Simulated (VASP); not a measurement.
# FrCl (Pm-3m) in VASP: a series of runs

FrCl is run at these levels: PBE; tasks: single point.

Everything below comes from runs of VASP 6.6.1. Logs are shortened: lines on timing, memory, paths and dates and some standing lists are left out, and cuts for length are marked.

## 1. The cell of the first run

Symmetry: Pm-3m, No. 221, cubic system. The conventional cell has a = 4.264 Å, b = 4.264 Å, c = 4.264 Å, α = 90.00°, β = 90.00°, γ = 90.00°. Within 4.9 Å of Fr (site symmetry m-3m) lie 8 Cl at 3.69 Å and 6 Fr at 4.26 Å. Within 4.9 Å of Cl (site symmetry m-3m) lie 8 Fr at 3.69 Å and 6 Cl at 4.26 Å.

## 2. Single point, PBE (38.77 Å³/atom)

File INCAR:

```
PREC = Accurate ; ENCUT = 500
EDIFF = 1E-6 ; ISMEAR = 0
SIGMA = 0.05 ; LREAL = F
LASPH = T ; NELM = 120
ALGO = Normal ; ISIF = 2
LWAVE = F ; LCHARG = T
GGA = PE ; LELF = T
LVHAR = T ; NBANDS = 15
GGA_COMPAT = F
```

File KPOINTS:

```
Automatic mesh
0
Gamma
  6 6 6
```

File POSCAR:

```
FrCl
1.0
    4.2642392412      0.0000000000      0.0000000000
    0.0000000000      4.2642392412      0.0000000000
    0.0000000000      0.0000000000      4.2642392412
Fr Cl
1 1
Direct
    0.0000000000      0.0000000000      0.0000000000
    0.5000000000      0.5000000000      0.5000000000
```

Potentials or basis: VASP PAW PBE potentials, release 64 (Fr_sv, Cl).

Command:

```
$ cat potpaw_PBE.64/Fr_sv/POTCAR potpaw_PBE.64/Cl/POTCAR > POTCAR
$ mpirun -np 1 vasp_std > vasp.out
```

OUTCAR:

```text
PREC = Accurate
   ENCUT = 500
   EDIFF = 1E-6
   ISMEAR = 0
   LREAL = F
   LASPH = T
   NELM = 120
   ISIF = 2
   GGA = PE

 ion  position               nearest neighbor table
   1  0.000  0.000  0.000-
   2  0.500  0.500  0.500-

  LATTYP: Found a simple cubic cell.
 ALAT       =     4.2642392412

  Lattice vectors:

 A1 = (   4.2642392412,   0.0000000000,   0.0000000000)
 A2 = (   0.0000000000,   4.2642392412,   0.0000000000)
 A3 = (   0.0000000000,   0.0000000000,   4.2642392412)

Analysis of symmetry for initial positions (statically):
=====================================================================
 Subroutine PRICEL returns:
 Original cell was already a primitive cell.

 Routine SETGRP: Setting up the symmetry group for a
 simple cubic supercell.

 Subroutine GETGRP returns: Found 48 space group operations
 (whereof 48 operations were pure point group operations)
 out of a pool of 48 trial point group operations.

The static configuration has the point symmetry O_h .

Analysis of symmetry for dynamics (positions and initial velocities):
=====================================================================
 Subroutine PRICEL returns:
 Original cell was already a primitive cell.

 Routine SETGRP: Setting up the symmetry group for a
 simple cubic supercell.

 Subroutine GETGRP returns: Found 48 space group operations
 (whereof 48 operations were pure point group operations)
 out of a pool of 48 trial point group operations.

The dynamic configuration has the point symmetry O_h .

 Subroutine INISYM returns: Found 48 space group operations
 (whereof 48 operations are pure point group operations),
 and found     1 'primitive' translations

----------------------------------------------------------------------------------------

                                     Primitive cell

  volume of cell :      77.5398

  direct lattice vectors                    reciprocal lattice vectors
     4.264239241  0.000000000  0.000000000     0.234508418  0.000000000  0.000000000
     0.000000000  4.264239241  0.000000000     0.000000000  0.234508418  0.000000000
     0.000000000  0.000000000  4.264239241     0.000000000  0.000000000  0.234508418

  length of vectors
     4.264239241  4.264239241  4.264239241     0.234508418  0.234508418  0.234508418

  position of ions in fractional coordinates (direct lattice)
     0.000000000  0.000000000  0.000000000
     0.500000000  0.500000000  0.500000000

  ion indices of the primitive-cell ions
   primitive index   ion index
[... 75 lines left out ...]
   ISIF   =      2    stress and relaxation
   ISYM   =      2    0-nonsym 1-usesym 2-fastsym
   POTIM  = 0.5000    time-step for ionic-motion
   TEBEG  =    0.0;   TEEND  =   0.0 temperature during run
   PSTRESS=    0.0 pullay stress
   NELECT =      16.0000    total number of electrons
   NUPDOWN=      -1.0000    fix difference up-down
   EMIN   =  10.00;   EMAX   =-10.00  energy-range for DOS
[... 5 lines left out ...]
     AMIX     =   0.40;   BMIX     =  1.00
     AMIX_MAG =   1.60;   BMIX_MAG =  1.00
  volume/ion in A,a.u.               =      38.77       261.63
  Fermi-wavevector in a.u.,A,eV,Ry     =   0.967401  1.828123 12.733216  0.935865
  Thomas-Fermi vector in A             =   2.097284
   LORBIT       =      0    0 simple, 1 ext, 2 COOP (PROOUT), +10 PAW based schemes
   GGA     = PE    functional components
   LHFCALC =     F    Hartree Fock is set to
   AEXX    =    0.0000 exact exchange contribution
   IVDW    =     0    specifies the selected vdW correction
   LEPSILON=     F    determine dielectric tensor
   LRPA    =     F    only Hartree local field effects (RPA)
 non-spin polarized calculation
 Gauss-broadening in eV      SIGMA  =   0.05
  energy-cutoff  :      500.00
  volume of cell :       77.54
 maximum number of plane-waves:      1984
 NGX is ok and might be reduce to    32
   NGX = 15   NGY = 15   NGZ = 15

 number of electron      15.9999999 magnetization

 Free energy of the ion-electron system (eV)
  ---------------------------------------------------
  ext. energy  EPLUGINS =         0.00000000
  ---------------------------------------------------
  free energy    TOTEN  =        -6.27550918 eV

  energy without entropy =       -6.27550918  energy(sigma->0) =       -6.27550918

 E-fermi :  -0.0360     XC(G=0):  -8.0924

 val. band max:       -0.2878964196   @ k =   0.0000   0.0000   0.0000
 cond. band min:       4.1229166362   @ k =   0.0000   0.0000   0.0000
 fundamental gap:      4.4108130558
 Fermi energy:        -0.0360477901

 k-point     1 :       0.0000    0.0000    0.0000
  band No.  band energies     occupation
      1     -21.6992      2.00000
      2     -12.4223      2.00000
      3      -5.1816      2.00000
      4      -5.1816      2.00000
      5      -5.1816      2.00000
      6      -0.2879      2.00000
      7      -0.2879      2.00000
      8      -0.2879      2.00000
      9       4.1229      0.00000
     10       5.2286      0.00000
     11       5.2286      0.00000
     12      10.1377      0.00000
     13      10.1377      0.00000
     14      10.1377      0.00000
[... 329 lines left out ...]
      2     -12.2822      2.00000
      3      -5.7686      2.00000
      4      -5.7686      2.00000
      5      -5.7686      2.00000
      6      -1.2575      2.00000
      7      -1.2575      2.00000
      8      -1.2575      2.00000
      9       8.1021      0.00000
     10       8.1021      0.00000
     11       8.1021      0.00000
     12      10.2454      0.00000
     13      10.2454      0.00000
     14      10.2454      0.00000
     15      12.3398      0.00000

------------------------ aborting loop because EDIFF is reached ----------------------------------------

  FORCE on cell =-STRESS in cart. coord.  units (eV):
  Direction    XX          YY          ZZ          XY          YZ          ZX
  --------------------------------------------------------------------------------------
  -------------------------------------------------------------------------------------
  Total        0.1279409      0.1279409      0.1279409     -0.0000000     -0.0000000      0.0000000
  in kB        2.6435979      2.6435979      2.6435979     -0.0000000     -0.0000000      0.0000000
  external PRESSURE =       2.6435979 kB  Pullay stress =       0.0000000 kB

 VOLUME and BASIS-vectors are now :
 -----------------------------------------------------------------------------
  energy-cutoff  :      500.00
  volume of cell :       77.54
      direct lattice vectors                 reciprocal lattice vectors
     4.264239241  0.000000000  0.000000000     0.234508418  0.000000000  0.000000000
     0.000000000  4.264239241  0.000000000     0.000000000  0.234508418  0.000000000
     0.000000000  0.000000000  4.264239241     0.000000000  0.000000000  0.234508418

 POSITION                                       TOTAL-FORCE (eV/Angst)
 -----------------------------------------------------------------------------------
      0.00000      0.00000      0.00000         0.000000      0.000000      0.000000
      2.13212      2.13212      2.13212         0.000000      0.000000      0.000000
 -----------------------------------------------------------------------------------
    total drift:                                0.000000      0.000000     -0.000000

  FREE ENERGIE OF THE ION-ELECTRON SYSTEM (eV)
  ---------------------------------------------------
  free  energy   TOTEN  =        -6.2755091794 eV

  energy  without entropy=       -6.2755091794  energy(sigma->0) =       -6.27550918
```

stdout:

```text
POSCAR found type information on POSCAR FrCl
 POSCAR found :  2 types and       2 ions
 scaLAPACK will be used
 LDA part: xc-table for (Slater+PW92), standard interpolation
 POSCAR, INCAR and KPOINTS ok, starting setup
 FFT: planning ... GRIDC
 FFT: planning ... GRID_SOFT
 FFT: planning ... GRID
 WAVECAR not read
 entering main loop
```

Wall time 24 s (1 thread of Intel Xeon 8259CL, shared host); peak memory 0.19 GiB.

What came out:

```yaml
Free_energy: -6.2755 eV
Pressure: 0.3 GPa
Band_gap_on_the_k_mesh: 4.41 eV
```

Caveat: spin-orbit coupling is left out, which moves the levels of the heavy elements.

## 3. Single point, PBE (37.98 Å³/atom)

This run uses another cell than the first one, of 37.98 Å³/atom.

File INCAR:

```
ALGO = Normal ; EDIFF = 1E-6
ENCUT = 500 ; GGA = PE
GGA_COMPAT = F ; ISIF = 2
ISMEAR = 0 ; LASPH = T
LCHARG = F ; LREAL = F
LWAVE = F ; NBANDS = 15
NELM = 120 ; PREC = Accurate
SIGMA = 0.05
```

File KPOINTS:

```
k-points
0
Gamma
  6 6 6
```

File POSCAR:

```
FrCl
1.0
    4.2350312064      0.0000000000      0.0000000000
    0.0000000000      4.2350312064      0.0000000000
    0.0000000000      0.0000000000      4.2350312064
Fr Cl
1 1
Direct
    0.0000000000      0.0000000000      0.0000000000
    0.5000000000      0.5000000000      0.5000000000
```

Potentials or basis: VASP PAW PBE potentials, release 64 (Fr_sv, Cl).

Command:

```
$ cat potpaw_PBE.64/Fr_sv/POTCAR potpaw_PBE.64/Cl/POTCAR > POTCAR
$ mpirun -np 1 vasp_std > vasp.out
```

Wall time 25 s (1 thread of Intel Xeon 8259CL, shared host); peak memory 0.19 GiB.

Results (log left out):

* Free energy: -6.2709 eV
* Pressure: 0.6 GPa
* Band gap on the k mesh: 4.48 eV

Levels at points of the mesh, in eV from the valence-band top:
```csv
k point,band 6,band 7,band 8,band 9,band 10,band 11
"(0.00, 0.00, 0.00)",0.00,0.00,0.00,4.48,5.50,5.50
"(0.50, 0.00, 0.00)",-1.16,-0.27,-0.27,6.57,7.07,8.61
"(0.50, 0.50, 0.00)",-0.30,-0.30,-0.13,5.73,6.02,8.22
"(0.50, 0.50, 0.50)",-1.02,-1.02,-1.02,8.48,8.48,8.48
```

Caveat: spin-orbit coupling is left out, which moves the levels of the heavy elements.
